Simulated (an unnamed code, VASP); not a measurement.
## CdSe in VASP and in the unnamed code

The input INCAR:

```
SYSTEM = CdSe
PREC = Accurate
ENCUT = 600
EDIFF = 1E-6
ISMEAR = 0
SIGMA = 0.02
LREAL = .False.
LASPH = .True.
NELM = 60
ALGO = Normal
ISIF = 3
LWAVE = .False.
LCHARG = .False.
GGA = PE
IBRION = 2
NSW = 100
EDIFFG = -0.01
```

File KPOINTS:

```
Automatic mesh
0
Gamma
  6 6 4
  0 0 0
```

POSCAR

```
CdSe
1.0
    4.2985000500      0.0000000000      0.0000000000
   -2.1492500300      3.7226102500      0.0000000000
    0.0000000000      0.0000000000      7.0152001400
Cd Se
2 2
Direct
    0.6666666700      0.3333333300      0.0000000000
    0.3333333300      0.6666666700      0.5000000000
    0.6666666700      0.3333333300      0.3750000000
    0.3333333300      0.6666666700      0.8750000000
```

Input for the unnamed code:

```yaml
crystal:
  lattice:
    - [4.29850005, 0.0, 0.0]
    - [-2.14925003, 3.72261025, 0.0]
    - [0.0, 0.0, 7.01520014]
  atoms:
    - { symbol: Cd, position: [0.66666667, 0.33333333, 0.0] }
    - { symbol: Cd, position: [0.33333333, 0.66666667, 0.5] }
    - { symbol: Se, position: [0.66666667, 0.33333333, 0.375] }
    - { symbol: Se, position: [0.33333333, 0.66666667, 0.875] }
basis:
  ecutwfc: 420
kpoints:
  mp_grid: { grid: [6, 6, 4] }
hamiltonian:
  xc: pbe
scf:
  occupations: { method: gaussian, width: 0.02 }
output:
  forces: true
  stress: true
  eigenvalues: true
relax:
  adjacent_minimum: "off"
  f_tol: 0.01
  max_steps: 80
  cell: { stress_tol: 0.05 }
```

Alike in both runs: task relaxation of cell and atoms; functional PBE; k mesh 6 × 6 × 4; occupations gaussian, width 0.02 eV; no spin polarisation.

|  | VASP | unnamed code |
| --- | --- | --- |
| version | VASP 6.6.1 | unnamed code |
| potentials or method | VASP PAW PBE potentials, release 64 (Cd, Se) | scalar-relativistic, plane waves, PAW |
| plane-wave cutoff (eV) | 600 | 420 |
| valence electrons in the cell | 36 | 72 |

VASP gave:

- gap on the k mesh at the Fermi level, each at its own relaxed structure (eV): 0.53
- relaxed volume (Å³/atom): 29.90
- relaxed length of the cell vector where the two differ most in proportion (Å): 7.170

What did the unnamed code give for the same quantities?

gap on the k mesh at the Fermi level, each at its own relaxed structure (eV): 0.54; relaxed volume (Å³/atom): 29.76; relaxed length of the cell vector where the two differ most in proportion (Å): 7.153.

VASP's potentials hold 36 valence electrons a cell and the unnamed code's 72, so a difference there can come from the potentials and not from the codes.

Time and hardware:

|  | VASP | unnamed code |
| --- | --- | --- |
| wall time | not given | 32 s |
| run on | 1 core | 1 thread |
| processor | Intel Xeon Platinum 8375C (Ice Lake) | Intel Xeon Platinum 8488C (Sapphire Rapids) |
| launch command | `mpirun -np 1 vasp_std > vasp.out` | `dft run input.yaml --threads 1 --pin off --max-ram 2560MiB --backend cpu --events-out ev --progress --plain --runs-dir out` |

Each run was timed once on a shared host, so it is rough. The unnamed code's time covers its whole relaxation, of 5 steps. The unnamed code was a development build. These times show the scale of the cost.
